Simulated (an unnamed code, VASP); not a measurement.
Zn: VASP beside the unnamed code

Contents of INCAR:

```
SYSTEM = Zn
PREC = Accurate
ENCUT = 400
EDIFF = 1E-6
ISMEAR = 0
SIGMA = 0.1
LREAL = .False.
LASPH = .True.
NELM = 120
ALGO = Normal
ISIF = 2
LWAVE = .False.
LCHARG = .True.
GGA = PE
LELF = .True.
LVHAR = .True.
NBANDS = 12
GGA_COMPAT = .False.
```

The input KPOINTS:

```
regular mesh
0
Gamma
  8 8 8
  0 0 0
```

File POSCAR:

```
Zn
1.0
    4.0785133400      0.0000000000      0.0000000000
    0.0000000000      4.0785133400      0.0000000000
    0.0000000000      0.0000000000      4.0785133400
Zn
1
Direct
    0.5000000000      0.5000000000      0.5000000000
```

Input for the unnamed code:

```yaml
crystal:
  lattice:
    - [4.07851334, 0.0, 0.0]
    - [0.0, 4.07851334, 0.0]
    - [0.0, 0.0, 4.07851334]
  atoms:
    - { symbol: Zn, position: [0.5, 0.5, 0.5] }
basis:
  ecutwfc: 500
  fft_grid_basis: typed
kpoints:
  mp_grid: { grid: [8, 8, 8] }
hamiltonian:
  xc: pbe
  pseudopotentials: { kind: paw }
scf:
  occupations: { method: gaussian, width: 0.1 }
output:
  forces: true
  stress: true
  eigenvalues: true
  bader: true
  write_density: true
  volumetric_format: npy
```

Alike in both runs: task single point; functional PBE; k mesh 8 × 8 × 8; occupations gaussian, width 0.1 eV; no spin polarisation.

|  | VASP | unnamed code |
| --- | --- | --- |
| version | VASP 6.6.1 | unnamed code |
| potentials or method | VASP PAW PBE potentials, release 64 (Zn), cutoff 400 eV | scalar-relativistic, plane waves, PAW |
| valence electrons in the cell | 12 | 12 |

```tsv
	VASP	unnamed code	unnamed code less VASP
gap on the k mesh at the Fermi level (eV)	1.29	1.29	-0.002
```

How long it took:

|  | VASP | unnamed code |
| --- | --- | --- |
| wall time | not given | 5.7 s |
| run on | 1 core | 1 thread |
| processor | AMD EPYC 9R45 (Zen 5) | Arm Neoverse N1 |
| launch command | `mpirun -np 1 vasp_std > vasp.out` | `dft run input.yaml --threads 1 --pin off --max-ram 2560MiB --backend cpu --events-out ev --progress --plain --runs-dir out` |

Each time is that of a single run on a shared host, so it is rough. A run may also have computed things that aren't shown. The unnamed code was a development build.
